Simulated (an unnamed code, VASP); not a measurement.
## Ti: VASP beside the unnamed code

INCAR

```
  PREC = Accurate
  ENCUT = 520
  EDIFF = 1E-6
  ISMEAR = 0
  SIGMA = 0.15
  LREAL = F
  LASPH = T
  NELM = 60
  ALGO = Fast
  ISIF = 2
  LWAVE = F
  LCHARG = F
  GGA = PS
  NBANDS = 19
```

Contents of KPOINTS:

```
Automatic mesh
0
Gamma
  18 18 10
```

The input POSCAR:

```
Ti
1.0
    2.8319979460      0.0000000000      0.0000000000
   -1.4159989730      2.4525821647      0.0000000000
    0.0000000000      0.0000000000      5.0608800000
Ti
2
Direct
    0.3333333333      0.6666666667      0.2500000000
    0.6666666667      0.3333333333      0.7500000000
```

Input for the unnamed code:

```yaml
crystal:
  lattice:
    - [2.831997946, 0.0, 0.0]
    - [-1.415998973, 2.4525821647, 0.0]
    - [0.0, 0.0, 5.06088]
  atoms:
    - { symbol: Ti, position: [0.3333333333, 0.6666666667, 0.25] }
    - { symbol: Ti, position: [0.6666666667, 0.3333333333, 0.75] }
basis:
  ecutwfc: 420
kpoints:
  mp_grid: { grid: [18, 18, 10] }
hamiltonian:
  xc: pbesol
scf:
  occupations: { method: gaussian, width: 0.15 }
output:
  forces: true
  stress: true
  eigenvalues: true
```

Change from the starting cell: strain -0.040 along x and y, +0.080 along z, atoms carried along.

Alike in both runs: task single point; functional PBEsol; k mesh 18 × 18 × 10; occupations gaussian, width 0.15 eV; no spin polarisation.

|  | VASP | unnamed code |
| --- | --- | --- |
| version | VASP 6.6.1 | unnamed code |
| potentials or method | VASP PAW PBE potentials, release 64 (Ti_sv) | scalar-relativistic, plane waves, PAW |
| plane-wave cutoff (eV) | 520 | 420 |
| valence electrons in the cell | 24 | 24 |

|  | VASP | unnamed code | unnamed code less VASP |
| --- | --- | --- | --- |
| gap on the k mesh at the Fermi level (eV) | none | none | - |
| pressure (GPa) | -5.7 | -5.3 | +0.40 |
| traceless stress, the component that is largest in VASP (GPa) | -7.49 | -7.60 | -0.108 |

VASP's potentials were made for PBE, not for PBEsol. A gap of «none» marks a metal or a gap that the smearing closes.

Time and hardware:

|  | VASP | unnamed code |
| --- | --- | --- |
| wall time | not given | 11 s |
| run on | 1 core | 1 thread |
| processor | AMD EPYC 9R45 (Zen 5) | Intel Xeon at 2.5 GHz (Skylake/Cascade Lake) |
| launch command | `mpirun -np 1 vasp_std > vasp.out` | `dft run input.yaml --threads 1 --pin off --max-ram 2560MiB --backend cpu --events-out ev --progress --plain --runs-dir out` |

Each time is that of a single run on a shared host, so it is rough. A run may also have computed things that aren't shown. The unnamed code was a development build. These times show the scale of the cost.
